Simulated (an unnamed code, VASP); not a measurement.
# Two plane-wave programs on ZrAl2N3

```
Zr Al N
1.0
     3.25515    0.00000    0.00000
    -1.62757    2.81904    0.00000
     0.00000    0.00000    8.06928
Zr Al N
1 2 3
Cartesian
  0.0000 1.8794 5.4270
  0.0000 0.0000 0.0769
  1.6276 0.9397 2.5683
  0.0000 1.8794 7.6125
  1.6276 0.9397 4.4981
  0.0000 0.0000 2.0077
```

Alike in both runs: functional PBE; k mesh 6 × 6 × 2; occupations gaussian, width 0.1 eV; no spin polarisation.

The unnamed code relaxed the structure, and its values are those at the end. VASP's run is a single point on that final structure, the one shown.

```csv
,VASP,unnamed code
version,VASP 6.6.1,unnamed code
potentials or method,"VASP PAW PBE potentials, release 64 (Zr_sv, Al, N)","scalar-relativistic, plane waves, PAW"
plane-wave cutoff (eV),520,420
valence electrons in the cell,33,33
```

```csv
,VASP,unnamed code,unnamed code less VASP
gap on the k mesh at the Fermi level (eV),none,none,-
pressure (GPa),-0.3,-0.2,+0.07
rms of the force components (eV/Å),0.009,0.001,-0.0085
```

A gap of «none» marks a metal or a gap that the smearing closes.

The k mesh is coarse, so the values compare programs but aren't converged.

How long it took:

- unnamed code: 21 s of wall time on 1 thread of an Intel Xeon Platinum 8259CL (Skylake/Cascade Lake), started by `dft run input.yaml --threads 1 --pin off --max-ram 2560MiB --backend cpu --events-out ev --progress --plain --runs-dir out`.

Each run was timed once on a host shared with other jobs, which can slow it. The unnamed code's time covers its whole relaxation, of 6 steps. The unnamed code was a development build. These times show the scale of the cost.
